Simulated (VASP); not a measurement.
## Hf6SnO16 (a cell with a defect): single point with PBE

Hf6SnO16 (a cell with a defect):

```
Hf Sn O
1.0
     0.00000    5.06970    5.10173
     5.29432    0.00000    5.10173
     5.29432    5.06970    0.00000
Hf Sn O
6 1 16
Direct
  0.24767 0.00521 0.03693
  0.77718 0.98005 0.48049
  0.21530 0.04291 0.50931
  0.71207 0.51853 0.01510
  0.24244 0.50412 0.47701
  0.76372 0.98749 0.96780
  0.72259 0.50483 0.53249
  0.98276 0.27404 0.09943
  0.54470 0.83088 0.53925
  0.41671 0.47496 0.63400
  0.91136 0.92154 0.18385
  0.08186 0.39433 0.38781
  0.60701 0.89857 0.84276
  0.36219 0.66062 0.13311
  0.83524 0.15982 0.58623
  0.12933 0.86463 0.40852
  0.69305 0.33006 0.88195
  0.41044 0.06585 0.15882
  0.90360 0.60733 0.66896
  0.22744 0.16185 0.71894
  0.73271 0.64890 0.19775
  0.08065 0.83371 0.81166
  0.55670 0.27313 0.33961
```

```
Program             : VASP 6.6.1
Task                : single point
Functional          : PBE
Potentials or basis : VASP PAW PBE potentials, release 64 (Hf_pv, Sn_d, O)
Cutoff              : 520 eV
k mesh              : 1 × 1 × 1, shifted
Occupations         : fermi-dirac, width 0.01 eV
Spin                : no spin polarisation
```

- Largest force: 0.259 eV/Å

Forces on the atoms (eV/Å):
```
Hf   0.203  0.072  0.129
Hf  -0.003 -0.014  0.063
Hf  -0.162 -0.059  0.058
Hf  -0.089  0.116  0.015
Hf  -0.153  0.147 -0.128
Hf  -0.257  0.026 -0.018
Sn  -0.048  0.002  0.026
O   -0.022 -0.084  0.034
O    0.127 -0.099  0.070
O   -0.005 -0.203 -0.119
O    0.120 -0.005 -0.083
O   -0.067  0.201 -0.004
O   -0.016  0.160  0.087
O    0.101 -0.063 -0.006
O   -0.049  0.141 -0.080
O    0.029  0.007 -0.001
O    0.069  0.131 -0.085
O    0.034 -0.163 -0.081
O    0.094 -0.058  0.060
O   -0.046 -0.017 -0.101
O    0.009 -0.088 -0.037
O    0.170 -0.141  0.077
O   -0.036 -0.007  0.123
```

Levels at points of the mesh, in eV from the Fermi level:
```csv
k point,band 85,band 86,band 87,band 88,band 89,band 90
"(0.25, 0.25, 0.25)",-0.50,-0.40,-0.27,3.43,4.42,4.59
```

It took 5 min on 1 thread of Intel(R) Xeon(R) Processor (Emerald Rapids), on a shared host, peak memory 0.47 GiB.

Caveat: the cell carries a net charge on a neutralising background, which shifts energy and pressure; the cell is charged against a uniform background, so pressure and absolute levels hang on convention; spin-orbit coupling is left out, which moves the levels of the heavy elements.
